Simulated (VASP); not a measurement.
Set up this calculation in VASP 6.6.1, as the native input.

```
Task                   : relaxation of cell and atoms
Functional             : LDA
Potentials or basis    : VASP PAW LDA potentials, release 64 (Cd, Te)
Cutoff                 : 500 eV
k mesh                 : 8 × 8 × 8
Occupations            : gaussian, width 0.01 eV
Spin                   : no spin polarisation
Target pressure        : 4 GPa
Dipole correction      : no
Further INCAR settings : ALGO = Normal; EDIFF = 1e-07; IBRION = 2; EDIFFG = -0.001; NSW = 80; ISIF = 3
```

The structure of CdTe lies in POSCAR:

```
CdTe
1.0
    0.0000000000      3.2043397008      3.2043397008
    3.2043397008      0.0000000000      3.2043397008
    3.2043397008      3.2043397008      0.0000000000
Cd Te
1 1
Direct
    0.0000000000      0.0000000000      0.0000000000
    0.7500000000      0.7500000000      0.7500000000
```

These files were run (other wordings do the same):

INCAR

```
SYSTEM = CdTe
PREC = Accurate ; ENCUT = 500
EDIFF = 1E-7 ; ISMEAR = 0
SIGMA = 0.01 ; LREAL = .FALSE.
LASPH = .TRUE. ; NELM = 120
ALGO = Normal ; ISIF = 3
LWAVE = .FALSE. ; LCHARG = .FALSE.
GGA = CA ; IBRION = 2
NSW = 80 ; EDIFFG = -0.001
PSTRESS = 40.0 ; GGA_COMPAT = .FALSE.
NELMIN = 4
```

KPOINTS

```
regular mesh
0
G
  8 8 8
  0 0 0
```

Potentials or basis: VASP PAW LDA potentials, release 64 (Cd, Te).

Command:

```console
$ cat potpaw_LDA.64/Cd/POTCAR potpaw_LDA.64/Te/POTCAR > POTCAR
$ mpirun -np 1 vasp_std > vasp.out
```

It gave:

| Property | Result |
| --- | --- |
| Relaxed volume | 30.77 Å³/atom |
| Relaxed cell | a = 4.432 Å, b = 4.432 Å, c = 4.432 Å, α = 60.00°, β = 60.00°, γ = 60.00° |
| Space group after relaxing (to 0.1 Å) | F-43m (No. 216) |
| Energy change on relaxing (the run minimises the enthalpy) | +26.9 meV/atom |
| Ionic steps | 6 |
| Pressure after relaxing | 4.0 GPa |
| Band gap on the k mesh | 0.87 eV |

Caveat: the cell is relaxed towards a set pressure, so the run minimises the enthalpy, not the energy; spin-orbit coupling is left out, which moves the levels of the heavy elements.

It took 52 s on 1 thread of Intel Xeon 8481C, on a shared host, peak memory 0.19 GiB.
